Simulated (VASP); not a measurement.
Write the native input for VASP 6.6.1 that does the following.

```
Task                               : single point
Functional                         : r2SCAN0
Potentials or basis                : VASP PAW PBE potentials, release 64 (W_sv)
Cutoff                             : 520 eV
k mesh                             : 7 × 7 × 4
Occupations                        : fermi-dirac, width 0.1 eV
Spin                               : no spin polarisation
Dipole correction                  : no
Grid for exact exchange (PRECFOCK) : Normal
Further INCAR settings             : ALGO = Normal; EDIFF = 1e-06; NBANDS = 21
Share of exact exchange            : 0.25
```

Crystal: W.

```
W
1.0
     2.75659    0.00000    0.00000
    -1.37829    2.38727    0.00000
     0.00000    0.00000    4.95550
W
2
Cartesian
  0.0000 1.5915 1.2389
  1.3783 0.7958 3.7166
```

This isn't the form of W at room conditions, which is bcc.

One way to write it, as run:

POSCAR

```
W
1.0
    2.7565853102      0.0000000000      0.0000000000
   -1.3782926551      2.3872729063      0.0000000000
    0.0000000000      0.0000000000      4.9555014514
W
2
Direct
    0.3333333333      0.6666666667      0.2500000000
    0.6666666667      0.3333333333      0.7500000000
```

INCAR.step1

```
SYSTEM = W
  PREC = Accurate
  ENCUT = 520
  EDIFF = 1E-5
  ISMEAR = -1
  SIGMA = 0.1
  LREAL = .False.
  LASPH = .True.
  NELM = 60
  ALGO = Normal
  ISIF = 2
  LWAVE = .True.
  GGA = PE
  NBANDS = 21
  KPAR = 2
```

INCAR.step2

```
SYSTEM = W
  PREC = Accurate
  ENCUT = 520
  EDIFF = 1E-6
  ISMEAR = -1
  SIGMA = 0.1
  LREAL = .False.
  LASPH = .True.
  NELM = 60
  ALGO = Normal
  ISIF = 2
  LWAVE = .False.
  LCHARG = .True.
  METAGGA = R2SCAN
  LHFCALC = .True.
  AEXX = 0.25
  LMIXTAU = .True.
  PRECFOCK = Normal
  LVHAR = .True.
  ISTART = 1
  NBANDS = 21
  KPAR = 2
```

KPOINTS

```
Automatic mesh
0
Gamma
  7 7 4
  0 0 0
```

Potentials or basis: VASP PAW PBE potentials, release 64 (W_sv).

Run with:

```bash
$ cat potpaw_PBE.64/W_sv/POTCAR > POTCAR
$ cp INCAR.step1 INCAR
$ mpirun -np 2 vasp_std > vasp.out
$ cp INCAR.step2 INCAR
$ mpirun -np 2 vasp_std > vasp.out
```

It gave:

- Pressure: -3.7 GPa
- Band gap on the k mesh: zero (bands 14 and 15 overlap by 1.68 eV)

Caveat: the k points lie up to 0.38 Å⁻¹ apart, too coarse for converged energies and pressures of a metal; the PAW data sets were made with another functional, which shifts forces and pressure a little; spin-orbit coupling is left out, which moves the levels of the heavy elements.

It took 47 min on 2 MPI ranks on Intel(R) Xeon(R) Platinum 8488C (Sapphire Rapids) (shared host), peak memory 0.17 GiB a rank.
